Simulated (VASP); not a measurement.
Here is a VASP 6.6.1 calculation.

The input INCAR:

```
SYSTEM = AlP
PREC = Accurate
ENCUT = 450
EDIFF = 1E-7
ISMEAR = 0
SIGMA = 0.05
LREAL = .FALSE.
LASPH = .TRUE.
NELM = 120
ALGO = Normal
ISIF = 2
LWAVE = .FALSE.
LCHARG = .FALSE.
LDIPOL = .TRUE.
IDIPOL = 3
DIPOL = 0.5 0.5 0.358
GGA = PE
IVDW = 12
IBRION = 2
NSW = 40
EDIFFG = -0.003
GGA_COMPAT = .FALSE.
NELMIN = 4
NELMDL = -8
```

Contents of KPOINTS:

```
regular mesh
0
G
  9 9 1
  0 0 0
```

Contents of POSCAR:

```
AlP
1.0
    3.9263056458      0.0000000000      0.0000000000
   -1.9631528229      3.4002804323      0.0000000000
    0.0000000000      0.0000000000     17.5175017991
Al P
2 2
Selective dynamics
Direct
    0.3333333333      0.6666666667      0.2855224234  F F T
    0.3333333333      1.1666666667      0.4298644362  F F T
    0.6666666667      0.3333333333      0.2568859448  F F F
    0.0000000000      1.5000000000      0.4585256053  F F T
```

Potentials or basis: VASP PAW PBE potentials, release 64 (Al, P).

Launch:

```console
$ cat potpaw_PBE.64/Al/POTCAR potpaw_PBE.64/P/POTCAR > POTCAR
$ mpirun -np 1 vasp_std > vasp.out
```

Q: Predict the band gap on the k mesh.

A: 0.87 eV (least direct gap 1.49 eV).

Q: What does it give for the energy gained by relaxing?

A: 21.3 meV/atom.

Step by step:
```tsv
step	energy change (eV)	largest force on free atoms (eV/Å)	pressure (GPa)
1	0.0000	0.3179	-0.98
2	-0.0095	0.3009	-1.03
3	-0.0343	0.2364	-1.16
4	-0.0587	0.2866	-1.39
5	-0.0679	0.1641	-1.30
6	-0.0722	0.2009	-1.17
7	-0.0800	0.1283	-1.08
8	-0.0850	0.0264	-0.93
9	-0.0850	0.0274	-0.92
10	-0.0851	0.0116	-0.95
11	-0.0851	0.0075	-0.94
12	-0.0851	0.0022	-0.94
```

Caveat: the cell differs from its parent crystal (layers slid over each other).

Cost: the PBE+D3(BJ) relaxation behind this (4 atoms in its input) took 18 min on one MPI rank of AMD EPYC 7R13. The host was shared, so the time is rough.
